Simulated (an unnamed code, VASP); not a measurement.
## ZrS in VASP and in the unnamed code

INCAR

```
ALGO     = Normal         # electronic algorithm
EDIFF    = 1E-6           # SCF threshold, eV
ENCUT    = 520            # plane-wave cutoff, eV
GGA      = PS             # functional
ISIF     = 2              # what is computed and relaxed
ISMEAR   = 0              # smearing method
LASPH    = True           # aspherical terms in the spheres
LCHARG   = False          # write CHGCAR
LREAL    = False          # projectors in reciprocal space
LWAVE    = False          # write WAVECAR
NBANDS   = 16             # bands
NELM     = 100            # most SCF steps
PREC     = Accurate       # precision mode
SIGMA    = 0.15           # smearing width, eV
```

KPOINTS

```
k-points
0
Gamma
  16 16 16
```

The input POSCAR:

```
ZrS
1.0
    0.0000000000      2.4281250000      2.6250000000
    2.6250000000      0.0000000000      2.6250000000
    2.6250000000      2.4281250000      0.0000000000
Zr S
1 1
Direct
    0.0000000000      0.0000000000      0.0000000000
    0.5000000000      0.5000000000      0.5000000000
```

Input for the unnamed code:

```yaml
crystal:
  lattice:
    - [0.0, 2.428125, 2.625]
    - [2.625, 0.0, 2.625]
    - [2.625, 2.428125, 0.0]
  atoms:
    - { symbol: Zr, position: [0.0, 0.0, 0.0] }
    - { symbol: S, position: [0.5, 0.5, 0.5] }
basis:
  ecutwfc: 420
kpoints:
  mp_grid: { grid: [16, 16, 16] }
hamiltonian:
  xc: pbesol
scf:
  occupations: { method: gaussian, width: 0.15 }
output:
  forces: true
  stress: true
  eigenvalues: true
  write_density: true
  write_potential: true
  elf: true
  volumetric_format: npy
```

Change from the starting cell: strain -0.0750 x Voigt [0, 1, 0, 0, 0, 0], atoms carried along.

Alike in both runs: task single point; functional PBEsol; k mesh 16 × 16 × 16; occupations gaussian, width 0.15 eV; no spin polarisation.

|  | VASP | unnamed code |
| --- | --- | --- |
| version | VASP 6.6.1 | unnamed code |
| potentials or method | VASP PAW PBE potentials, release 64 (Zr_sv, S) | scalar-relativistic, plane waves, PAW |
| plane-wave cutoff (eV) | 520 | 420 |
| valence electrons in the cell | 18 | 18 |

|  | VASP | unnamed code | unnamed code less VASP |
| --- | --- | --- | --- |
| gap on the k mesh at the Fermi level (eV) | none | none | - |
| pressure (GPa) | 7.7 | 7.5 | -0.27 |
| traceless stress, the component that is largest in VASP (GPa) | 21.35 | 21.23 | -0.113 |

VASP's potentials were made for PBE, not for PBEsol. A gap of «none» marks a metal or a gap that the smearing closes. With one functional, cell and mesh, what is left measures potentials, basis and numerics.

Time and hardware:

|  | VASP | unnamed code |
| --- | --- | --- |
| wall time | not given | 32 s |
| run on | 1 core | 1 thread |
| processor | Intel Xeon 6975P-C (Granite Rapids) | Intel Xeon at 2.5 GHz (Skylake/Cascade Lake) |
| launch command | `mpirun -np 1 vasp_std > vasp.out` | `dft run input.yaml --threads 1 --pin off --max-ram 2560MiB --backend cpu --events-out ev --progress --plain --runs-dir out` |

Each run was timed once on a host shared with other jobs, which can slow it. A time includes anything else that the run computed. The unnamed code was a development build. These times show the scale of the cost.
